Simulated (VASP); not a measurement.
**W: single point with PBEsol**

Crystal: W.

```
W
1.0
    -1.54498    1.54498    1.54498
     1.54498   -1.54498    1.54498
     1.54498    1.54498   -1.54498
W
1
Direct
  0.00000 0.00000 0.00000
```

```json
{"Program": "VASP 6.6.1", "Task": "single point", "Functional": "PBEsol", "Potentials or basis": "VASP PAW PBE potentials, release 64 (W_sv)", "Cutoff": "500 eV", "k mesh": "18 × 18 × 18", "Occupations": "gaussian, width 0.1 eV", "Spin": "no spin polarisation", "Dipole correction": "no", "Further INCAR settings": "ALGO = Normal; EDIFF = 1e-06; NBANDS = 13"}
```

```
Pressure               : 23.9 GPa
Band gap on the k mesh : zero (bands 7 and 8 overlap by 7.09 eV)
```

Levels at points of the mesh, in eV from the Fermi level:
```
           k point  band 5  band 6  band 7  band 8  band 9  band 10
(0.00, 0.00, 0.00)  -10.03   -1.35   -1.35   -1.35    2.42     2.42
(0.50, 0.00, 0.00)   -6.77   -3.93    0.99    2.37    3.44     6.85
(0.50, 0.50, 0.50)   -6.45   -6.45    5.73    5.73    5.73     8.88
```

It took 18 s on 1 thread of Intel(R) Xeon(R) Processor (Emerald Rapids) (shared host), peak memory 0.15 GiB.

Caveat: the cell stands under pressure; the PAW data sets were made with another functional, which shifts forces and pressure a little; spin-orbit coupling is left out, which moves the levels of the heavy elements.
